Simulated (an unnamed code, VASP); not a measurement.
# Two plane-wave programs on HOs12

```
CELL_PARAMETERS angstrom
5.48000 0.00000 0.00000
-4.11000 7.11873 0.00000
0.00000 0.00000 4.32646
ATOMIC_POSITIONS crystal
Os 0.98879 0.98687 0.00775
Os 0.16504 0.22230 0.47898
Os 0.99215 0.33929 0.00507
Os 0.16456 0.55607 0.50228
Os 0.00376 0.66938 0.00125
Os 0.16502 0.88753 0.50258
Os 0.50010 0.00103 0.99970
Os 0.66633 0.22366 0.50323
Os 0.51791 0.34137 0.00730
Os 0.66799 0.55699 0.50286
Os 0.49844 0.66801 0.00111
Os 0.66260 0.88716 0.50133
H 0.16750 0.22026 0.87706
```

Alike in both runs: functional PBEsol; k mesh 4 × 3 × 4; occupations gaussian, width 0.05 eV; no spin polarisation.

The unnamed code relaxed the structure, and its values are those at the end. VASP's run is a single point on that final structure, the one shown.

```csv
,VASP,unnamed code
version,VASP 6.6.1,unnamed code
potentials or method,"VASP PAW PBE potentials, release 64 (Os, H)","scalar-relativistic, plane waves, PAW"
plane-wave cutoff (eV),520,420
valence electrons in the cell,97,193
```

|  | VASP | unnamed code | unnamed code less VASP |
| --- | --- | --- | --- |
| rms of the force components (eV/Å) | 0.027 | 0.006 | -0.0217 |

VASP's potentials were made for PBE, not for PBEsol. VASP's potentials hold 97 valence electrons a cell and the unnamed code's 193, so a difference there can come from the potentials and not from the codes.

The k mesh is coarse, so the values compare programs but aren't converged. Spin-orbit coupling is off throughout.

Cost of the runs:

- unnamed code: 52 s of wall time on 4 threads of an Intel Xeon Platinum 8488C (Sapphire Rapids), started by `dft run input.yaml --threads 4 --pin off --max-ram 10240MiB --backend cpu --events-out ev --progress --plain --runs-dir out`.

Each time is that of a single run on a shared host, so it is rough. The unnamed code's time covers its whole relaxation, of 7 steps. The unnamed code was a development build. These times show the scale of the cost.
